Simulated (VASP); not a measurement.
A run of VASP 6.6.1 is set up as follows.

POSCAR

```
Co
1.0
    2.5070990100      0.0000000000      0.0000000000
   -1.2535495000      2.1712114300      0.0000000000
    0.0000000000      0.0000000000      4.0686000000
Co
2
Direct
    0.3333333300      0.6666666700      0.2500000000
    0.6666666700      0.3333333300      0.7500000000
```

INCAR.step1

```
SYSTEM = Co
PREC = Accurate ; ENCUT = 520
ISMEAR = -1 ; SIGMA = 0.1
LREAL = .False. ; LASPH = .True.
NELM = 150 ; ISPIN = 2
MAGMOM = 2.33 2.33 ; NUPDOWN = 4.66
LMAXMIX = 4 ; NBANDS = 20
GGA = PE ; ALGO = Normal
EDIFF = 1E-4 ; LWAVE = .True.
LCHARG = .False.
```

The input INCAR.step2:

```
SYSTEM = Co
PREC = Accurate ; ENCUT = 520
EDIFF = 1E-6 ; ISMEAR = -1
SIGMA = 0.1 ; LREAL = .False.
LASPH = .True. ; NELM = 150
ALGO = Normal ; ISIF = 2
LWAVE = .False. ; LCHARG = .True.
ISPIN = 2 ; MAGMOM = 2.33 2.33
LORBIT = 11 ; NUPDOWN = 4.66
LMAXMIX = 4 ; METAGGA = R2SCAN
LMIXTAU = .True. ; LELF = .True.
LVHAR = .True. ; NBANDS = 20
ISTART = 1
```

The input KPOINTS:

```
Automatic mesh
0
Gamma
  13 13 7
  0 0 0
```

Potentials or basis: VASP PAW PBE potentials, release 64 (Co).

Launch:

```sh
$ cat potpaw_PBE.64/Co/POTCAR > POTCAR
$ cp INCAR.step1 INCAR
$ mpirun -np 1 vasp_std > vasp.out
$ cp INCAR.step2 INCAR
$ mpirun -np 1 vasp_std > vasp.out
```

(1) What does it give for the pressure?

## Answers

(1) 5.1 GPa.

Caveat: the stress differs along the axes, from 1 to 12 GPa; the PAW data sets were made with another functional, which shifts forces and pressure a little; the total moment is fixed, so each spin has its own Fermi level and the state may be an excited one.

Run time: the r2SCAN single point behind this (2 atoms in its input) took 3.9 min on one MPI rank of AMD EPYC 7R13 (Zen 3). The host was shared, so the time is rough.
